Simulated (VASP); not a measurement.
Write the native input for VASP 6.6.1 that does the following.

```yaml
Task: relaxation of cell and atoms
Functional: PBEsol
Potentials_or_basis: VASP PAW PBE potentials, release 64 (W_sv, S)
Cutoff: 600 eV
k_mesh: 12 × 12 × 1
Occupations: gaussian, width 0.02 eV
Spin: no spin polarisation
Dipole_correction: no
Further_INCAR_settings: ALGO = Normal; EDIFF = 1e-07; IBRION = 2; EDIFFG = -0.005; NSW = 100; ISIF = 3
```

The structure of WS2 lies in POSCAR:

```
WS2
1.0
    3.1829541699      0.0000000000      0.0000000000
   -1.5914770850      2.7565191702      0.0000000000
    0.0000000000      0.0000000000     28.5322178600
W S
3 6
Direct
    0.6666666700      0.3333333300      0.6592864300
    0.3333333300      0.6666666700      0.8855337800
    0.3333333300      0.6666666700      0.4343616800
    0.6666666700      0.3333333300      0.9401857300
    0.6666666700      0.3333333300      0.4890304200
    0.3333333300      0.6666666700      0.7139522100
    0.6666666700      0.3333333300      0.8308482800
    0.6666666700      0.3333333300      0.3797102500
    0.3333333300      0.6666666700      0.6046252100
```

These files were run (other wordings do the same):

INCAR

```
PREC     = Accurate       # precision mode
ENCUT    = 600            # plane-wave cutoff, eV
EDIFF    = 1E-7           # SCF threshold, eV
ISMEAR   = 0              # smearing method
SIGMA    = 0.02           # smearing width, eV
LREAL    = F              # projectors in reciprocal space
LASPH    = T              # aspherical terms in the spheres
NELM     = 100            # most SCF steps
ALGO     = Normal         # electronic algorithm
ISIF     = 3              # what is computed and relaxed
LWAVE    = F              # write WAVECAR
LCHARG   = F              # write CHGCAR
GGA      = PS             # functional
IBRION   = 2              # ionic algorithm
NSW      = 100            # ionic steps
EDIFFG   = -0.005         # ionic threshold
```

KPOINTS

```
Automatic mesh
0
Gamma
  12 12 1
```

Potentials or basis: VASP PAW PBE potentials, release 64 (W_sv, S).

Command:

```console
$ cat potpaw_PBE.64/W_sv/POTCAR potpaw_PBE.64/S/POTCAR > POTCAR
$ mpirun -np 1 vasp_std > vasp.out
```

It gave:

- Relaxed cell: a = 3.147 Å, b = 3.147 Å, c = 28.135 Å, α = 90.00°, β = 90.00°, γ = 120.00°
- Space group after relaxing (to 0.1 Å): P-6m2 (No. 187)
- Energy gained by relaxing: 4.6 meV/atom
- Ionic steps: 25
- Band gap on the k mesh: 1.33 eV (least direct gap 1.89 eV)

Caveat: there is no dipole correction, which matters where the two faces differ; the relaxation moved the vacuum too, so the length across it says nothing of the material; spin-orbit coupling is left out, which moves the levels of the heavy elements.

It took 77 min on 1 thread of Intel(R) Xeon(R) 6975P-C (Granite Rapids), on a shared host, peak memory 0.62 GiB.
